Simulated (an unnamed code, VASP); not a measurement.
Two plane-wave programs on Si16C

```xyz
17
Lattice="0.0000 5.4300 5.4300 5.4300 0.0000 5.4300 5.4300 5.4300 0.0000" Properties=species:S:1:pos:R:3 pbc="T T T"
Si    0.2635    0.1686   -0.4306
Si    1.3416    1.4006    1.2313
Si    2.8832    2.7532    0.0568
Si    4.3899    4.1416    1.2450
Si    2.5619   -0.0990    2.5193
Si    3.8421    1.1198    3.9562
Si    5.4899    3.1122    3.0137
Si    6.9574    4.2802    4.3129
Si   -0.0083    2.6485    2.6838
Si    1.4770    3.8584    4.0320
Si    2.8917    5.2094    2.7041
Si    4.0682    6.7350    4.0551
Si    2.6075    2.4623    5.5415
Si    4.0053    3.9261    6.7395
Si    5.3428    5.4297    5.5225
Si    6.6100    6.4989    7.1422
C     5.6513    6.7443    8.7710
```

Alike in both runs: functional PBE; k mesh 2 × 2 × 2; occupations gaussian, width 0.05 eV; collinear spin.

The unnamed code relaxed the structure, and its values are those at the end. VASP's run is a single point on that final structure, the one shown.

|  | VASP | unnamed code |
| --- | --- | --- |
| version | VASP 6.6.1 | unnamed code |
| potentials or method | VASP PAW PBE potentials, release 64 (Si, C) | scalar-relativistic, plane waves, PAW |
| plane-wave cutoff (eV) | 520 | 420 |
| valence electrons in the cell | 68 | 68 |

|  | VASP | unnamed code | unnamed code less VASP |
| --- | --- | --- | --- |
| rms of the force components (eV/Å) | 0.006 | 0.006 | -0.0003 |
| net moment per atom (μB) | 0.00 | 0.00 | 0.000 |

The unnamed code's warnings: seeded moment not kept.

The k mesh is coarse, so the values compare programs but aren't converged.

Time and hardware:

- unnamed code: 253 s of wall time on 2 threads of an AMD EPYC 7R43 (Zen 3), started by `dft run input.yaml --threads 2 --pin off --max-ram 5120MiB --backend cpu --events-out ev --progress --plain --runs-dir out`.

Each time is that of a single run on a host shared with other jobs, which can slow it. The unnamed code's time covers its whole relaxation, of 21 steps. The unnamed code was a development build. These times show the scale of the cost.
